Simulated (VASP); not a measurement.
CoPtO2:

```xyz
4
Lattice="1.4123 0.8154 5.9394 -1.4123 0.8154 5.9394 0.0000 -1.6307 5.9394" Properties=species:S:1:pos:R:3 pbc="T T T"
Co    0.0000    0.0000    8.9091
Pt    0.0000    0.0000    0.0000
O     0.0000    0.0000   15.8182
O     0.0000    0.0000    2.0000
```

| Item | Value |
| --- | --- |
| Program | VASP 6.6.1 |
| Task | relaxation of cell and atoms |
| Functional | PBE |
| Potentials or basis | VASP PAW PBE potentials, release 64 (Co, Pt, O) |
| Cutoff | 600 eV |
| k mesh | 18 × 18 × 18 |
| Occupations | gaussian, width 0.1 eV |
| Spin | no spin polarisation |

At the start: pressure 5.9 GPa; volume 10.26 Å³/atom.

Q: Where does the relaxation end?

A: Over 6 steps the energy falls by 4.5 meV/atom and the volume is 10.51 Å³/atom (+2.5 %); space group R-3m (No. 166, to 0.05 Å).

Step by step:
```csv
step,energy change (eV),largest force (eV/Å),pressure (GPa),volume (Å³)
1,0.0000,0.0936,5.93,41.04
2,0.0130,0.1205,-6.96,43.33
3,-0.0174,0.0046,-0.02,42.00
4,-0.0181,0.0621,0.04,42.03
5,-0.0181,0.0540,0.04,42.03
6,-0.0182,0.0022,0.02,42.04
```

Final structure:
```cif
data_structure
_symmetry_space_group_name_H-M 'P 1'
_symmetry_Int_Tables_number 1
_cell_length_a 6.1889
_cell_length_b 6.1889
_cell_length_c 6.1889
_cell_angle_alpha 26.650
_cell_angle_beta 26.650
_cell_angle_gamma 26.650
_cell_volume 42.04
loop_
_atom_site_label
_atom_site_type_symbol
_atom_site_fract_x
_atom_site_fract_y
_atom_site_fract_z
_atom_site_occupancy
Co1 Co 0.50000 0.50000 0.50000 1
Pt1 Pt 0.00000 0.00000 0.00000 1
O1 O 0.88773 0.88773 0.88773 1
O2 O 0.11227 0.11227 0.11227 1
```

Caveat: an odd number of electrons without spin polarisation forces a metal; a magnetic or distorted state may lie lower; the run has no spin polarisation.

Cost: the PBE cell relaxation behind this (4 atoms in its input) needed 61 min of wall time on one MPI rank of Intel Xeon 6975P-C (Granite Rapids). Command: `mpirun -np 1 vasp_std > vasp.out`. The host was shared, so the time is rough.
